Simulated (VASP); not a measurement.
Cr:

```
Cr
1.0
    -1.44195    1.44195    1.44195
     1.44195   -1.44195    1.44195
     1.44195    1.44195   -1.44195
Cr
1
Direct
  0.00000 0.00000 0.00000
```

Base run:

| Property | Result |
| --- | --- |
| Program | VASP 6.6.1 |
| Functional | PBE |
| Potentials or basis | VASP PAW PBE potentials, release 64 (Cr_pv) |
| Cutoff | 500 eV |
| k mesh | 13 × 13 × 13 |
| Occupations | fermi-dirac, width 0.05 eV |
| Spin | collinear spin, ferromagnetic start |
| Starting moments | [0.58] μB |
| Fixed moment | 0.6 μB |

Its results: pressure -6.1 GPa; site moments Cr +0.56 μB.

Task: The run is repeated on the same cell with these changes: fixed moment from 0.6 μB to 1.8 μB; moments at the start from [0.58] to [1.74]. What comes out?

Result: Pressure 14.5 GPa; site moments Cr +1.68 μB.

Caveats: the total moment is fixed, so each spin has its own Fermi level and the state may be an excited one; the cell stands under tension (at least some runs); the cell stands under pressure (at least some runs).

Time and hardware: of two timed runs behind this (PBE single point), the shorter took 25 s of wall time and the longer 40 s, on one MPI rank of Intel Xeon (Emerald Rapids). Launch command: `mpirun -np 1 vasp_std > vasp.out`. The hosts were shared, so the times are rough.
